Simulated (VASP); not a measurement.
# Sn7HO16 (a cell with a defect) in VASP: a series of runs

Sn7HO16 (a cell with a defect) is run at these levels: PBE; tasks: single point.

All numbers are computed with VASP 6.6.1; they aren't measurements. Logs are shortened: lines on timing, memory, paths and dates and some standing lists are left out, and cuts for length are marked.

### Step 1. The cell of the first run

The cell holds a defect, 24 atoms: a = 6.827 Å, b = 6.827 Å, c = 6.476 Å, α = 90.00°, β = 90.00°, γ = 90.00°.

### Step 2. Single point, PBE

File INCAR:

```
SYSTEM = Sn7HO16
PREC     = Accurate       ! precision mode
ENCUT    = 520            ! plane-wave cutoff, eV
EDIFF    = 1E-6           ! SCF threshold, eV
ISMEAR   = -1             ! smearing method
SIGMA    = 0.01           ! smearing width, eV
LREAL    = .FALSE.        ! projectors in reciprocal space
LASPH    = .TRUE.         ! aspherical terms in the spheres
NELM     = 120            ! most SCF steps
ALGO     = Normal         ! electronic algorithm
ISIF     = 2              ! what is computed and relaxed
LWAVE    = .FALSE.        ! write WAVECAR
LCHARG   = .FALSE.        ! write CHGCAR
GGA      = PE             ! functional
NBANDS   = 116            ! bands
GGA_COMPAT= .FALSE.
```

File KPOINTS:

```
Automatic mesh
0
Gamma
  1 1 1
  0.25 0.25 0.25
```

File POSCAR:

```
Sn7HO16
1.0
    4.8271707500      4.8271707500      0.0000000000
   -4.8271707500      4.8271707500      0.0000000000
    0.0000000000      0.0000000000      6.4764427900
Sn O H
7 16 1
Direct
    0.0017747771      0.4998246329      0.2498783659
    0.4975404733     -0.0007786052      0.2494769907
   -0.0005780632     -0.0009425609     -0.0007246461
    0.5023895828      0.5023117508     -0.0030500721
    0.0065369303      0.4993449910      0.7472106239
    0.4960400059     -0.0051401932      0.7483721386
   -0.0018929263      0.0005326077      0.4990623704
   -0.0100728803      0.8064849998      0.2504102864
    0.4942998726      0.2980369468      0.2298256555
    0.0043832799      0.1927067812      0.2487898448
    0.5238756273      0.7023900766      0.2312575193
    0.3004688759     -0.0131176058     -0.0004986224
    0.8123468124      0.4905549272     -0.0020513709
    0.1946900480      0.5107846027     -0.0009523947
    0.6962470646      0.0072773133     -0.0014647429
   -0.0087479335      0.8064766241      0.7485553186
    0.4915366678      0.2933220395      0.7691289481
    0.0049023238      0.1923611496      0.7490197470
    0.5151538428      0.6969288509      0.7565445805
    0.3031980325     -0.0078589851      0.4979760839
    0.8000751070      0.4833215681      0.5020844229
    0.1859178213      0.5062797820      0.4962564486
    0.6924800217      0.0053672711      0.4995951115
    0.6683518599      0.5418372924      0.5066871365
```

Potentials or basis: VASP PAW PBE potentials, release 64 (Sn_d, O, H).

Started as:

```sh
> cat potpaw_PBE.64/Sn_d/POTCAR potpaw_PBE.64/O/POTCAR potpaw_PBE.64/H/POTCAR > POTCAR
> mpirun -np 1 vasp_std > vasp.out
```

OUTCAR:

```text
SYSTEM = Sn7HO16
   PREC = Accurate
   ENCUT = 520
   EDIFF = 1E-6
   ISMEAR = -1
   LREAL = .FALSE.
   LASPH = .TRUE.
   NELM = 120
   ISIF = 2
   GGA = PE

 ion  position               nearest neighbor table
   1  0.002  0.500  0.250-  22 2.03  13 2.08  14 2.09   8 2.10  10 2.10  21 2.14   5 3.22   5 3.26

   2  0.498  0.999  0.249-  11 2.04   9 2.04  20 2.09  23 2.10  12 2.11  15 2.12   6 3.23   6 3.25

   3  0.999  0.999  0.999-  12 2.06  15 2.07  10 2.09  16 2.09  18 2.09   8 2.09   7 3.24   7 3.24

   4  0.502  0.502  0.997-  11 2.05  19 2.05  17 2.05   9 2.05  14 2.10  13 2.12   6 3.73   5 3.75

   5  0.007  0.499  0.747-  22 2.04  14 2.08  18 2.10  13 2.10  16 2.10  21 2.13   1 3.22   1 3.26
                             4 3.75
   6  0.496  0.995  0.748-  19 2.04  17 2.04  20 2.09  23 2.10  12 2.10  15 2.12   2 3.23   2 3.25
                             4 3.73
   7  0.998  0.001  0.499-  18 2.08  20 2.08  10 2.09   8 2.09  23 2.09  16 2.09   3 3.24   3 3.24

   8  0.990  0.806  0.250-   7 2.09   3 2.09   1 2.10
   9  0.494  0.298  0.230-   2 2.04   4 2.05
  10  0.004  0.193  0.249-   7 2.09   3 2.09   1 2.10
  11  0.524  0.702  0.231-   2 2.04   4 2.05
  12  0.300  0.987  1.000-   3 2.06   6 2.10   2 2.11
  13  0.812  0.491  0.998-   1 2.08   5 2.10   4 2.12
  14  0.195  0.511  0.999-   5 2.08   1 2.09   4 2.10
  15  0.696  0.007  0.999-   3 2.07   2 2.12   6 2.12
  16  0.991  0.806  0.749-   7 2.09   3 2.09   5 2.10
  17  0.492  0.293  0.769-   6 2.04   4 2.05
  18  0.005  0.192  0.749-   7 2.08   3 2.09   5 2.10
  19  0.515  0.697  0.757-   6 2.04   4 2.05
  20  0.303  0.992  0.498-   7 2.08   2 2.09   6 2.09
  21  0.800  0.483  0.502-  24 0.98   5 2.13   1 2.14
  22  0.186  0.506  0.496-   1 2.03   5 2.04
  23  0.692  0.005  0.500-   7 2.09   2 2.10   6 2.10
  24  0.668  0.542  0.507-  21 0.98

  LATTYP: Found a simple tetragonal cell.
 ALAT       =     6.8266503425
 C/A-ratio  =     0.9486999429

  Lattice vectors:

 A1 = (   4.8271707500,   4.8271707500,   0.0000000000)
 A2 = (  -4.8271707500,   4.8271707500,   0.0000000000)
 A3 = (   0.0000000000,   0.0000000000,   6.4764427900)

Analysis of symmetry for initial positions (statically):
=====================================================================
 Subroutine PRICEL returns:
 Original cell was already a primitive cell.

 Routine SETGRP: Setting up the symmetry group for a
 simple tetragonal supercell.

 Subroutine GETGRP returns: Found  1 space group operations
 (whereof  1 operations were pure point group operations)
 out of a pool of 16 trial point group operations.

The static configuration has the point symmetry C_1 .

Analysis of symmetry for dynamics (positions and initial velocities):
=====================================================================
 Subroutine PRICEL returns:
 Original cell was already a primitive cell.

 Routine SETGRP: Setting up the symmetry group for a
 simple tetragonal supercell.

 Subroutine GETGRP returns: Found  1 space group operations
 (whereof  1 operations were pure point group operations)
 out of a pool of 16 trial point group operations.

The dynamic configuration has the point symmetry C_1 .

 Subroutine INISYM returns: Found  1 space group operations
 (whereof  1 operations are pure point group operations),
 and found     1 'primitive' translations

----------------------------------------------------------------------------------------

                                     Primitive cell

  volume of cell :     301.8227

  direct lattice vectors                    reciprocal lattice vectors
     4.827170750  4.827170750  0.000000000     0.103580343  0.103580343  0.000000000
    -4.827170750  4.827170750  0.000000000    -0.103580343  0.103580343  0.000000000
     0.000000000  0.000000000  6.476442790     0.000000000  0.000000000  0.154405749

  length of vectors
     6.826650343  6.826650343  6.476442790     0.146484725  0.146484725  0.154405749

  position of ions in fractional coordinates (direct lattice)
     0.001774777  0.499824633  0.249878366
     0.497540473  0.999221395  0.249476991
     0.999421937  0.999057439  0.999275354
     0.502389583  0.502311751  0.996949928
     0.006536930  0.499344991  0.747210624
     0.496040006  0.994859807  0.748372139
[... 16 lines left out ...]
     0.692480022  0.005367271  0.499595111
     0.668351860  0.541837292  0.506687136

  ion indices of the primitive-cell ions
   primitive index   ion index
                 1           1
                 2           2
                 3           3
                 4           4
                 5           5
                 6           6
[... 16 lines left out ...]
                23          23
                24          24

----------------------------------------------------------------------------------------

 KPOINTS: Automatic mesh

Automatic generation of k-mesh.
 Grid dimensions read from file:
 generate k-points for:    1    1    1

 Generating k-lattice:

  Cartesian coordinates                     Fractional coordinates (reciprocal lattice)
     0.103580343  0.103580343  0.000000000     1.000000000  0.000000000  0.000000000
    -0.103580343  0.103580343  0.000000000     0.000000000  1.000000000  0.000000000
     0.000000000  0.000000000  0.154405749     0.000000000  0.000000000  1.000000000

  Length of vectors
     0.146484725  0.146484725  0.154405749

  Shift w.r.t. Gamma in fractional coordinates (k-lattice)
     0.250000000  0.250000000  0.250000000

 Subroutine IBZKPT returns following result:
 ===========================================

 Found      4 irreducible k-points:

 Following reciprocal coordinates:
            Coordinates               Weight
  0.250000  0.250000  0.250000      2.000000
 -0.250000  0.250000  0.250000      2.000000
 -0.250000 -0.250000  0.250000      2.000000
  0.250000 -0.250000  0.250000      2.000000
   k-points           NKPTS =      4   k-points in BZ     NKDIM =      4   number of bands    NBANDS=    116
   number of dos      NEDOS =    301   number of ions     NIONS =     24
   total plane-waves  NPLWV = 139968
   dimension x,y,z NGX =    54 NGY =   54 NGZ =   48
   dimension x,y,z NGXF=   108 NGYF=  108 NGZF=   96
   ions per type =               7  16   1
   NGX,Y,Z   is equivalent  to a cutoff of  13.15, 13.15, 12.32 a.u.
   NGXF,Y,Z  is equivalent  to a cutoff of  26.30, 26.30, 24.64 a.u.
 SYSTEM =  Sn7HO16
   PREC   = accura    normal or accurate (medium, high low for compatibility)
   ISTART =      0    job   : 0-new  1-cont  2-samecut
   ICHARG =      2    charge: 1-file 2-atom 10-const
   ISPIN  =      1    spin polarized calculation?
   LNONCOLLINEAR =      F non collinear calculations
   LSORBIT =      F    spin-orbit coupling
   LASPH  =      T    aspherical Exc in radial PAW
   ENCUT  =  520.0 eV  38.22 Ry    6.18 a.u.  12.69 12.69 12.04*2*pi/ulx,y,z
   NELM   =    120;   NELMIN=  2; NELMDL= -5     # of ELM steps
   EDIFF  = 0.1E-05   stopping-criterion for ELM
   LREAL  =      F    real-space projection
   EDIFFG = 0.1E-04   stopping-criterion for IOM
   NSW    =      0    number of steps for IOM
   IBRION =     -1    ionic relax: 0-MD 1-quasi-New 2-CG
   NFREE  =      0    steps in history (QN), initial steepest desc. (CG)
   ISIF   =      2    stress and relaxation
   ISYM   =      2    0-nonsym 1-usesym 2-fastsym
   POTIM  = 0.5000    time-step for ionic-motion
   TEBEG  =    0.0;   TEEND  =   0.0 temperature during run
   PSTRESS=    0.0 pullay stress
   NELECT =     195.0000    total number of electrons
   NUPDOWN=      -1.0000    fix difference up-down
   EMIN   =  10.00;   EMAX   =-10.00  energy-range for DOS
   EFERMI =   0.00;   METHOD = LEGACY
   ISMEAR =    -1;   SIGMA  =   0.01  broadening in eV -4-tet -1-fermi 0-gaus
   EFERMI_NEDOS =   21; number of points for ismear=-14 and -15
   IALGO  =     38    algorithm
   IMIX   =      4    mixing-type and parameters
     AMIX     =   0.40;   BMIX     =  1.00
     AMIX_MAG =   1.60;   BMIX_MAG =  1.00
  volume/ion in A,a.u.               =      12.58        84.87
  Fermi-wavevector in a.u.,A,eV,Ry     =   1.415258  2.674451 27.251877  2.002956
  Thomas-Fermi vector in A             =   2.536716
   LORBIT       =      0    0 simple, 1 ext, 2 COOP (PROOUT), +10 PAW based schemes
   GGA     = PE    functional components
   LHFCALC =     F    Hartree Fock is set to
   AEXX    =    0.0000 exact exchange contribution
   IVDW    =     0    specifies the selected vdW correction
   LEPSILON=     F    determine dielectric tensor
   LRPA    =     F    only Hartree local field effects (RPA)
 non-spin polarized calculation
  energy-cutoff  :      520.00
  volume of cell :      301.82
 maximum number of plane-waves:      8114
 NGX is ok and might be reduce to    50

 number of electron     195.0000013 magnetization

 Free energy of the ion-electron system (eV)
  ---------------------------------------------------
  ext. energy  EPLUGINS =         0.00000000
  ---------------------------------------------------
  free energy    TOTEN  =      -139.67057293 eV

  energy without entropy =     -139.65670815  energy(sigma->0) =     -139.66364054

 E-fermi :   4.0129     XC(G=0): -10.5961

 val. band max:        4.0123941828   @ k =  -0.2500   0.2500   0.2500
 cond. band min:       4.0130320988   @ k =  -0.2500  -0.2500   0.2500
 fundamental gap:      0.0006379160
 Fermi energy:         4.0128746369

 k-point     1 :       0.2500    0.2500    0.2500
  band No.  band energies     occupation
      1     -16.6036      2.00000
      2     -16.5769      2.00000
      3     -16.4765      2.00000
      4     -16.4430      2.00000
      5     -16.3401      2.00000
      6     -16.1874      2.00000
[... 101 lines left out ...]
    108      11.4993      0.00000
    109      11.9929      0.00000

 k-point     2 :      -0.2500    0.2500    0.2500
  band No.  band energies     occupation
      1     -16.6034      2.00000
      2     -16.5772      2.00000
      3     -16.4773      2.00000
      4     -16.4424      2.00000
      5     -16.3385      2.00000
      6     -16.1883      2.00000
[... 101 lines left out ...]
    108      11.5688      0.00000
    109      11.8659      0.00000

 k-point     3 :      -0.2500   -0.2500    0.2500
  band No.  band energies     occupation
      1     -16.6028      2.00000
      2     -16.5774      2.00000
      3     -16.4777      2.00000
      4     -16.4425      2.00000
      5     -16.3392      2.00000
      6     -16.1878      2.00000
[... 101 lines left out ...]
    108      11.5102      0.00000
    109      11.9937      0.00000

 k-point     4 :       0.2500   -0.2500    0.2500
  band No.  band energies     occupation
      1     -16.6029      2.00000
      2     -16.5775      2.00000
      3     -16.4771      2.00000
      4     -16.4430      2.00000
      5     -16.3390      2.00000
      6     -16.1875      2.00000
[... 101 lines left out ...]
    108      11.5430      0.00000
    109      11.8616      0.00000
 [bands above 109 left out]

------------------------ aborting loop because EDIFF is reached ----------------------------------------

  FORCE on cell =-STRESS in cart. coord.  units (eV):
  Direction    XX          YY          ZZ          XY          YZ          ZX
  --------------------------------------------------------------------------------------
  -------------------------------------------------------------------------------------
  Total        3.8380030      4.1013392      2.8656817      0.8800548      0.2003730      0.2350615
  in kB       20.3734249     21.7713031     15.2120129      4.6716299      1.0636483      1.2477862
  external PRESSURE =      19.1189136 kB  Pullay stress =       0.0000000 kB

 VOLUME and BASIS-vectors are now :
 -----------------------------------------------------------------------------
  energy-cutoff  :      520.00
  volume of cell :      301.82
      direct lattice vectors                 reciprocal lattice vectors
     4.827170750  4.827170750  0.000000000     0.103580343  0.103580343  0.000000000
    -4.827170750  4.827170750  0.000000000    -0.103580343  0.103580343  0.000000000
     0.000000000  0.000000000  6.476442790     0.000000000  0.000000000  0.154405749

 POSITION                                       TOTAL-FORCE (eV/Angst)
 -----------------------------------------------------------------------------------
     -2.40417      2.42131      1.61832        -0.003385     -0.045768      0.008688
     -2.42170      7.22513      1.61572        -0.054599      0.031429      0.024521
      0.00176      9.64700      6.47175        -0.016641     -0.004502     -0.017663
      0.00038      4.84986      6.45669        -0.002392     -0.012105      0.006231
     -2.37887      2.44198      4.83927        -0.045726     -0.052187      0.004982
     -2.40789      7.19683      4.84679         0.040103     -0.000097     -0.029645
[... 16 lines left out ...]
      3.31681      3.36863      3.23560         0.008745     -0.005679     -0.012503
      0.61071      5.84179      3.28153        -0.084560     -0.038663     -0.010403
 -----------------------------------------------------------------------------------
    total drift:                                0.000546      0.000665      0.000287

  FREE ENERGIE OF THE ION-ELECTRON SYSTEM (eV)
  ---------------------------------------------------
  free  energy   TOTEN  =      -139.6705729272 eV

  energy  without entropy=     -139.6567081530  energy(sigma->0) =     -139.66364054
```

It took 7.1 min on 1 thread of Intel Xeon (Emerald Rapids), shared host; peak memory 0.39 GiB.

Results:

```yaml
Free_energy: -139.6706 eV
Pressure: 1.9 GPa
Largest_force: 0.134 eV/Å
Band_gap_on_the_k_mesh: zero (an odd number of electrons rules out a gap without spin polarisation)
```

Forces on the atoms (eV/Å):
```
Sn  -0.003 -0.046  0.009
Sn  -0.055  0.031  0.025
Sn  -0.017 -0.005 -0.018
Sn  -0.002 -0.012  0.006
Sn  -0.046 -0.052  0.005
Sn   0.040  0.000 -0.030
Sn  -0.014  0.007  0.018
O    0.028  0.002 -0.025
O    0.023  0.015 -0.008
O   -0.045 -0.006  0.000
O   -0.018 -0.076  0.096
O   -0.024  0.041  0.013
O   -0.086  0.049 -0.044
O    0.091 -0.025  0.047
O    0.055 -0.064 -0.025
O    0.038 -0.025 -0.040
O   -0.006  0.045 -0.029
O   -0.019  0.018  0.029
O    0.001  0.023  0.000
O   -0.012  0.018  0.004
O    0.025  0.082 -0.064
O    0.121  0.023  0.054
O    0.009 -0.006 -0.013
H   -0.085 -0.039 -0.010
```

Levels at points of the mesh, in eV from the Fermi level:
```csv
k point,band 93,band 94,band 95,band 96,band 97,band 98,band 99,band 100,band 101,band 102
"(0.25, 0.25, 0.25)",-0.35,-0.28,-0.25,-0.19,-0.14,0.00,0.13,3.22,4.83,5.09
```

Caveat: the k points lie up to 0.49 Å⁻¹ apart, too coarse for converged energies and pressures of a metal; spin-orbit coupling is left out, which moves the levels of the heavy elements; an odd number of electrons without spin polarisation forces a metal; a magnetic or distorted state may lie lower.

### Step 3. Single point, PBE

File INCAR:

```
  PREC = Accurate
  ENCUT = 520
  EDIFF = 1E-6
  ISMEAR = -1
  SIGMA = 0.01
  LREAL = F
  LASPH = T
  NELM = 120
  ALGO = Normal
  ISIF = 2
  LWAVE = F
  LCHARG = F
  GGA = PE
  NELECT = 196.0
  NBANDS = 116
  GGA_COMPAT = F
```

KPOINTS is that of step 2.

File POSCAR:

```
Sn7HO16
1.0
    4.8271707464      4.8271707464      0.0000000000
   -4.8271707464      4.8271707464      0.0000000000
    0.0000000000      0.0000000000      6.4764427897
Sn O H
7 16 1
Direct
    0.0036010129      0.4996025154      0.2502282316
    0.4994099604     -0.0002077538      0.2486933889
    0.0002598400      0.0001261802     -0.0008563880
    0.5033424629      0.4994191122     -0.0024009120
    0.0065106379      0.4994558978      0.7468774012
    0.4997049987      0.0006896986      0.7493550771
    0.0002999105     -0.0008892284      0.4989401342
   -0.0054073327      0.8066249629      0.2487989408
    0.5024237859      0.2979841695      0.2336199967
    0.0030696337      0.1921733596      0.2494611104
    0.5159849975      0.7031736652      0.2302447336
    0.3005421881     -0.0041818220     -0.0017936890
    0.8142168854      0.4928466123     -0.0017517889
    0.1947283422      0.5055338343     -0.0010762993
    0.6993295571      0.0073486755     -0.0000490004
   -0.0055396453      0.8067885447      0.7493639242
    0.4988811130      0.2981682695      0.7619813347
    0.0027487906      0.1922516365      0.7481410912
    0.5089431866      0.7034513694      0.7649172906
    0.3048271052     -0.0035026681      0.4985257234
    0.8018684004      0.4926528140      0.5005280712
    0.1826975614      0.5070065127      0.4970392142
    0.6952992787      0.0024855926      0.4991336217
    0.6582003519      0.4886131580      0.5022951434
```

Potentials or basis: VASP PAW PBE potentials, release 64 (Sn_d, O, H).

Started as:

```sh
> cat potpaw_PBE.64/Sn_d/POTCAR potpaw_PBE.64/O/POTCAR potpaw_PBE.64/H/POTCAR > POTCAR
> mpirun -np 1 vasp_std > vasp.out
```

It took 6 min on 1 thread of Intel Xeon (Emerald Rapids), shared host; peak memory 0.4 GiB.

The run converged. Its results:

```
Free energy   : -135.5268 eV
Largest force : 0.123 eV/Å
```

Forces in eV/Å, atoms in the order of the input:
```
Sn  -0.003 -0.027 -0.036
Sn  -0.051  0.004 -0.011
Sn   0.022 -0.005 -0.030
Sn  -0.025 -0.038  0.026
Sn  -0.022 -0.008  0.029
Sn   0.007 -0.029 -0.002
Sn   0.018 -0.022  0.007
O   -0.002  0.007 -0.007
O    0.001  0.028  0.000
O   -0.041  0.034  0.005
O    0.002 -0.067  0.037
O   -0.021  0.011  0.072
O   -0.048  0.028 -0.041
O    0.057 -0.007  0.033
O    0.030 -0.017 -0.081
O    0.011 -0.015 -0.013
O   -0.002  0.083  0.004
O   -0.017  0.025  0.019
O    0.059  0.001 -0.014
O    0.002 -0.014  0.000
O   -0.039  0.013 -0.033
O    0.106  0.030  0.054
O   -0.004  0.024 -0.002
H   -0.043 -0.038 -0.013
```

Levels at points of the mesh, in eV from the Fermi level:
| k point | band 94 | band 95 | band 96 | band 97 | band 98 | band 99 | band 100 | band 101 | band 102 | band 103 |
| --- | --- | --- | --- | --- | --- | --- | --- | --- | --- | --- |
| (0.25, 0.25, 0.25) | -0.36 | -0.32 | -0.28 | -0.22 | -0.03 | 0.05 | 3.00 | 4.59 | 4.85 | 5.00 |

Caveat: the cell carries a net charge on a neutralising background, which shifts energy and pressure; the cell is charged against a uniform background, so pressure and absolute levels hang on convention; spin-orbit coupling is left out, which moves the levels of the heavy elements.
